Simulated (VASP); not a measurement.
# HC2Cl5 (Pnma) in VASP: single point with LDA

Aim: the single point of HC2Cl5 with LDA.

Program: VASP 6.6.1. These are calculated values, not measurements. Logs are shortened: lines on timing, memory, paths and dates and some standing lists are left out, and cuts for length are marked.

## Step 1: The cell of the first run

It takes space group Pnma (No. 62, orthorhombic). Conventional cell: a = 9.984 Å, b = 10.196 Å, c = 5.965 Å, α = 90.00°, β = 90.00°, γ = 90.00°. Within 1.5 Å of H (site symmetry m) lie 1 C at 1.11 Å. C (site symmetry m) has 1 C at 1.53 Å and 3 Cl at 1.76 Å within 2.0 Å. C (site symmetry m) has 1 H at 1.11 Å and 1 C at 1.53 Å within 1.6 Å. Within 2.3 Å of Cl (site symmetry 1) lie 1 C at 1.76 Å. Cl (site symmetry m) has 1 C at 1.76 Å within 2.3 Å. Cl (site symmetry 1) has 1 C at 1.75 Å and 1 H at 2.35 Å within 2.4 Å.

## Step 2: Single point, LDA

Input file INCAR:

```
SYSTEM = HC2Cl5
PREC = Accurate
ENCUT = 520
EDIFF = 1E-7
ISMEAR = 0
SIGMA = 0.02
LREAL = Auto
LASPH = .True.
NELM = 100
ALGO = Normal
ISIF = 2
LWAVE = .False.
LCHARG = .False.
NBANDS = 110
LUSENCCL = .False.
```

Input file KPOINTS:

```
regular mesh
0
Gamma
  2 2 4
  0 0 0
```

Input file POSCAR:

```
HC2Cl5
1.0
    9.9843247460      0.0000000000      0.0000000000
    0.0000000000     10.1963533924      0.0000000000
    0.0000000000      0.0000000000      5.9651319176
H C Cl
4 8 20
Direct
    0.2652752662      0.2500000000      0.8132175777
    0.2347247338      0.7500000000      0.3132175777
    0.7652752662      0.2500000000      0.6867824223
    0.7347247338      0.7500000000      0.1867824223
    0.0511913347      0.2500000000      0.8342623694
    0.4488086653      0.7500000000      0.3342623694
    0.5511913347      0.2500000000      0.6657376306
    0.9488086653      0.7500000000      0.1657376306
    0.1886641561      0.2500000000      0.9470817154
    0.3113358439      0.7500000000      0.4470817154
    0.6886641561      0.2500000000      0.5529182846
    0.8113358439      0.7500000000      0.0529182846
    0.0409616901      0.3906767124      0.6630931944
    0.4590383099      0.6093232876      0.1630931944
    0.5409616901      0.1093232876      0.8369068056
    0.9590383099      0.8906767124      0.3369068056
    0.9590383099      0.6093232876      0.3369068056
    0.5409616901      0.3906767124      0.8369068056
    0.4590383099      0.8906767124      0.1630931944
    0.0409616901      0.1093232876      0.6630931944
    0.9210256700      0.2500000000      0.0323952459
    0.5789743300      0.7500000000      0.5323952459
    0.4210256700      0.2500000000      0.4676047541
    0.0789743300      0.7500000000      0.9676047541
    0.2110531727      0.1082364167      0.1094440406
    0.2889468273      0.8917635833      0.6094440406
    0.7110531727      0.3917635833      0.3905559594
    0.7889468273      0.6082364167      0.8905559594
    0.7889468273      0.8917635833      0.8905559594
    0.7110531727      0.1082364167      0.3905559594
    0.2889468273      0.6082364167      0.6094440406
    0.2110531727      0.3917635833      0.1094440406
```

Potentials or basis: VASP PAW LDA potentials, release 64 (H, C, Cl).

The run is started by

```sh
> cat potpaw_LDA.64/H/POTCAR potpaw_LDA.64/C/POTCAR potpaw_LDA.64/Cl/POTCAR > POTCAR
> mpirun -np 1 vasp_std > vasp.out
```

OUTCAR:

```text
SYSTEM = HC2Cl5
   PREC = Accurate
   ENCUT = 520
   EDIFF = 1E-7
   ISMEAR = 0
   LREAL = Auto
   LASPH = .True.
   NELM = 100
   ISIF = 2

 ion  position               nearest neighbor table
   1  0.265  0.250  0.813-   9 1.11
   2  0.235  0.750  0.313-  10 1.11
   3  0.765  0.250  0.687-  11 1.11
   4  0.735  0.750  0.187-  12 1.11
   5  0.051  0.250  0.834-   9 1.53  21 1.76  20 1.76  13 1.76
   6  0.449  0.750  0.334-  10 1.53  22 1.76  19 1.76  14 1.76
   7  0.551  0.250  0.666-  11 1.53  23 1.76  18 1.76  15 1.76
   8  0.949  0.750  0.166-  12 1.53  24 1.76  17 1.76  16 1.76
   9  0.189  0.250  0.947-   1 1.11   5 1.53  25 1.75  32 1.75
  10  0.311  0.750  0.447-   2 1.11   6 1.53  26 1.75  31 1.75
  11  0.689  0.250  0.553-   3 1.11   7 1.53  27 1.75  30 1.75
  12  0.811  0.750  0.053-   4 1.11   8 1.53  28 1.75  29 1.75
  13  0.041  0.391  0.663-   5 1.76
  14  0.459  0.609  0.163-   6 1.76
  15  0.541  0.109  0.837-   7 1.76
  16  0.959  0.891  0.337-   8 1.76
  17  0.959  0.609  0.337-   8 1.76
  18  0.541  0.391  0.837-   7 1.76
[... 12 lines left out ...]
  31  0.289  0.608  0.609-  10 1.75
  32  0.211  0.392  0.109-   9 1.75

  LATTYP: Found a simple orthorhombic cell.
 ALAT       =     5.9651319176
 B/A-ratio  =     1.6737810469
 C/A-ratio  =     1.7093257171

  Lattice vectors:

 A1 = (   0.0000000000,   0.0000000000,   5.9651319176)
 A2 = (   9.9843247460,   0.0000000000,   0.0000000000)
 A3 = (   0.0000000000,  10.1963533924,   0.0000000000)

Analysis of symmetry for initial positions (statically):
=====================================================================
 Subroutine PRICEL returns:
 Original cell was already a primitive cell.

 Routine SETGRP: Setting up the symmetry group for a
 simple orthorhombic supercell.

 Subroutine GETGRP returns: Found  8 space group operations
 (whereof  2 operations were pure point group operations)
 out of a pool of  8 trial point group operations.

The static configuration has the point symmetry S_2 .
 The point group associated with its full space group is D_2h.

Analysis of symmetry for dynamics (positions and initial velocities):
=====================================================================
 Subroutine PRICEL returns:
 Original cell was already a primitive cell.

 Routine SETGRP: Setting up the symmetry group for a
 simple orthorhombic supercell.

 Subroutine GETGRP returns: Found  8 space group operations
 (whereof  2 operations were pure point group operations)
[... 154 lines left out ...]
   IBRION =     -1    ionic relax: 0-MD 1-quasi-New 2-CG
   NFREE  =      0    steps in history (QN), initial steepest desc. (CG)
   ISIF   =      2    stress and relaxation
   ISYM   =      2    0-nonsym 1-usesym 2-fastsym
   POTIM  = 0.5000    time-step for ionic-motion
   TEBEG  =    0.0;   TEEND  =   0.0 temperature during run
   PSTRESS=    0.0 pullay stress
   NELECT =     176.0000    total number of electrons
   NUPDOWN=      -1.0000    fix difference up-down
   EMIN   =  10.00;   EMAX   =-10.00  energy-range for DOS
   EFERMI =   0.00;   METHOD = LEGACY
   ISMEAR =     0;   SIGMA  =   0.02  broadening in eV -4-tet -1-fermi 0-gaus
   EFERMI_NEDOS =   21; number of points for ismear=-14 and -15
   IALGO  =     38    algorithm
   IMIX   =      4    mixing-type and parameters
     AMIX     =   0.40;   BMIX     =  1.00
     AMIX_MAG =   1.60;   BMIX_MAG =  1.00
  volume/ion in A,a.u.               =      18.98       128.06
  Fermi-wavevector in a.u.,A,eV,Ry     =   1.083389  2.047309 15.969596  1.173732
  Thomas-Fermi vector in A             =   2.219454
   LORBIT       =      0    0 simple, 1 ext, 2 COOP (PROOUT), +10 PAW based schemes
   GGA     = CA    functional components
   LHFCALC =     F    Hartree Fock is set to
   AEXX    =    0.0000 exact exchange contribution
   IVDW    =     0    specifies the selected vdW correction
   LEPSILON=     F    determine dielectric tensor
   LRPA    =     F    only Hartree local field effects (RPA)
 non-spin polarized calculation
 Gauss-broadening in eV      SIGMA  =   0.02
  energy-cutoff  :      520.00
  volume of cell :      607.27
 maximum number of plane-waves:     16392
 NGX is ok and might be reduce to    80

 number of electron     176.0000026 magnetization

 Free energy of the ion-electron system (eV)
  ---------------------------------------------------
  ext. energy  EPLUGINS =         0.00000000
  ---------------------------------------------------
  free energy    TOTEN  =      -145.28793588 eV

  energy without entropy =     -145.28793588  energy(sigma->0) =     -145.28793588

 E-fermi :   0.3282     XC(G=0):  -8.9401

 val. band max:        0.2036582338   @ k =   0.0000   0.0000   0.0000
 cond. band min:       4.5499038060   @ k =   0.0000   0.0000   0.0000
 fundamental gap:      4.3462455723
 Fermi energy:         0.3282061334

 k-point     1 :       0.0000    0.0000    0.0000
  band No.  band energies     occupation
      1     -17.5438      2.00000
      2     -17.4670      2.00000
      3     -17.4296      2.00000
      4     -17.4045      2.00000
      5     -15.6683      2.00000
      6     -15.6640      2.00000
[... 1225 lines left out ...]
     99       5.9520      0.00000
    100       5.9520      0.00000
 [bands above 100 left out]

------------------------ aborting loop because EDIFF is reached ----------------------------------------

  FORCE on cell =-STRESS in cart. coord.  units (eV):
  Direction    XX          YY          ZZ          XY          YZ          ZX
  --------------------------------------------------------------------------------------
  -------------------------------------------------------------------------------------
  Total       -0.3670472     -1.8008980     -1.1556834      0.0000000      0.0000000      0.0000000
  in kB       -0.9683868     -4.7513396     -3.0490589      0.0000000      0.0000000      0.0000000
  external PRESSURE =      -2.9229285 kB  Pullay stress =       0.0000000 kB

 VOLUME and BASIS-vectors are now :
 -----------------------------------------------------------------------------
  energy-cutoff  :      520.00
  volume of cell :      607.27
      direct lattice vectors                 reciprocal lattice vectors
     9.984324746  0.000000000  0.000000000     0.100156999  0.000000000  0.000000000
     0.000000000 10.196353392  0.000000000     0.000000000  0.098074278  0.000000000
     0.000000000  0.000000000  5.965131918     0.000000000  0.000000000  0.167640886

 POSITION                                       TOTAL-FORCE (eV/Angst)
 -----------------------------------------------------------------------------------
      2.64859      2.54909      4.85095         0.029655     -0.000000     -0.027516
      2.34357      7.64727      1.86838        -0.029655     -0.000000     -0.027516
      7.64076      2.54909      4.09675         0.029655     -0.000000      0.027516
      7.33573      7.64727      1.11418        -0.029655     -0.000000      0.027516
      0.51111      2.54909      4.97649        -0.109512     -0.000000     -0.053040
      4.48105      7.64727      1.99392         0.109512     -0.000000     -0.053040
[... 24 lines left out ...]
      2.88494      6.20179      3.63541         0.011505      0.062322     -0.043305
      2.10722      3.99456      0.65285        -0.011505     -0.062322     -0.043305
 -----------------------------------------------------------------------------------
    total drift:                                0.000000      0.000000     -0.000000

  FREE ENERGIE OF THE ION-ELECTRON SYSTEM (eV)
  ---------------------------------------------------
  free  energy   TOTEN  =      -145.2879358762 eV

  energy  without entropy=     -145.2879358762  energy(sigma->0) =     -145.28793588
```

OSZICAR:

```text
N       E                     dE             d eps       ncg     rms          rms(c)
DAV:   1     0.125343186794E+04    0.12534E+04   -0.80051E+04  2640   0.141E+03
DAV:   2    -0.280735777428E+02   -0.12815E+04   -0.12450E+04  3438   0.276E+02
DAV:   3    -0.147026070392E+03   -0.11895E+03   -0.11782E+03  3088   0.940E+01
DAV:   4    -0.150040024619E+03   -0.30140E+01   -0.29931E+01  3456   0.166E+01
DAV:   5    -0.150112723116E+03   -0.72698E-01   -0.72525E-01  3224   0.252E+00    0.467E+01
DAV:   6    -0.146087486346E+03    0.40252E+01   -0.45767E+00  3024   0.785E+00    0.233E+01
DAV:   7    -0.145330953221E+03    0.75653E+00   -0.46236E+00  3152   0.622E+00    0.938E+00
DAV:   8    -0.145317128577E+03    0.13825E-01   -0.39778E-01  3192   0.189E+00    0.236E+00
DAV:   9    -0.145288442054E+03    0.28687E-01   -0.81997E-02  3112   0.100E+00    0.140E+00
DAV:  10    -0.145288762455E+03   -0.32040E-03   -0.42461E-02  3088   0.580E-01    0.601E-01
DAV:  11    -0.145287996030E+03    0.76643E-03   -0.37652E-03  3056   0.208E-01    0.391E-01
DAV:  12    -0.145287929644E+03    0.66385E-04   -0.16384E-03  3080   0.118E-01    0.194E-01
DAV:  13    -0.145287957202E+03   -0.27558E-04   -0.24256E-04  3344   0.456E-02    0.813E-02
DAV:  14    -0.145287944788E+03    0.12414E-04   -0.16981E-05  3192   0.157E-02    0.511E-02
DAV:  15    -0.145287935151E+03    0.96371E-05   -0.76528E-05  2992   0.286E-02    0.986E-03
DAV:  16    -0.145287935869E+03   -0.71781E-06   -0.12118E-05  3000   0.109E-02    0.109E-02
DAV:  17    -0.145287935876E+03   -0.71168E-08   -0.65795E-07  3080   0.251E-03
   1 F= -.14528794E+03 E0= -.14528794E+03  d E =-.102121E-19
```

stdout:

```text
Offloading initialized ...    1 GPUs detected
 POSCAR found type information on POSCAR H C Cl
 POSCAR found :  3 types and      32 ions
 scaLAPACK will be used selectively (only on CPU)
 LDA part: xc-table for (Slater(with rela. corr.)+CA(PZ))
 , standard interpolation
 POSCAR, INCAR and KPOINTS ok, starting setup
 FFT: planning ... GRIDC
 FFT: planning ... GRID_SOFT
 FFT: planning ... GRID
 WAVECAR not read
 entering main loop
```

It took 5.6 min on 1 × NVIDIA H100 80GB with 1 thread of AMD EPYC 7R13 (Zen 3), shared host; peak memory 1.8 GiB.

What came out:

```yaml
Free_energy: -145.2879 eV
Pressure: -0.3 GPa
Largest_force: 0.135 eV/Å
Band_gap_on_the_k_mesh: 4.35 eV
```

Forces on the atoms (eV/Å):
```
H    0.030  0.000 -0.028
H   -0.030  0.000 -0.028
H    0.030  0.000  0.028
H   -0.030  0.000  0.028
C   -0.110  0.000 -0.053
C    0.110  0.000 -0.053
C   -0.110  0.000  0.053
C    0.110  0.000  0.053
C    0.025  0.000  0.133
C   -0.025  0.000  0.133
C    0.025  0.000 -0.133
C   -0.025  0.000 -0.133
Cl   0.002 -0.066  0.044
Cl  -0.002  0.066  0.044
Cl   0.002  0.066 -0.044
Cl  -0.002 -0.066 -0.044
Cl  -0.002  0.066 -0.044
Cl   0.002 -0.066 -0.044
Cl  -0.002 -0.066  0.044
Cl   0.002  0.066  0.044
Cl   0.062  0.000 -0.056
Cl  -0.062  0.000 -0.056
Cl   0.062  0.000  0.056
Cl  -0.062  0.000  0.056
Cl  -0.012  0.062 -0.043
Cl   0.012 -0.062 -0.043
Cl  -0.012 -0.062  0.043
Cl   0.012  0.062  0.043
Cl   0.012 -0.062  0.043
Cl  -0.012  0.062  0.043
Cl   0.012  0.062 -0.043
Cl  -0.012 -0.062 -0.043
```

Levels at points of the mesh, in eV from the valence-band top:
```
           k point  band 84  band 85  band 86  band 87  band 88  band 89  band 90  band 91  band 92  band 93
(0.00, 0.00, 0.00)    -0.23    -0.21    -0.19    -0.14     0.00     4.35     4.54     4.65     4.66     4.82
(0.50, 0.00, 0.00)    -0.34    -0.18    -0.18    -0.01    -0.01     4.46     4.46     4.72     4.72     4.84
(0.00, 0.50, 0.00)    -0.40    -0.13    -0.13    -0.08    -0.08     4.54     4.54     4.55     4.55     4.93
(0.50, 0.50, 0.00)    -0.36    -0.09    -0.09    -0.09    -0.09     4.55     4.55     4.55     4.55     5.06
(0.00, 0.00, 0.50)    -0.37    -0.27    -0.27    -0.10    -0.10     4.40     4.40     4.78     4.78     4.93
(0.50, 0.00, 0.50)    -0.39    -0.22    -0.22    -0.18    -0.18     4.42     4.42     4.80     4.80     4.96
(0.00, 0.50, 0.50)    -0.36    -0.21    -0.21    -0.14    -0.14     4.47     4.47     4.51     4.51     5.02
(0.50, 0.50, 0.50)    -0.44    -0.17    -0.17    -0.17    -0.17     4.50     4.50     4.50     4.50     5.14
```
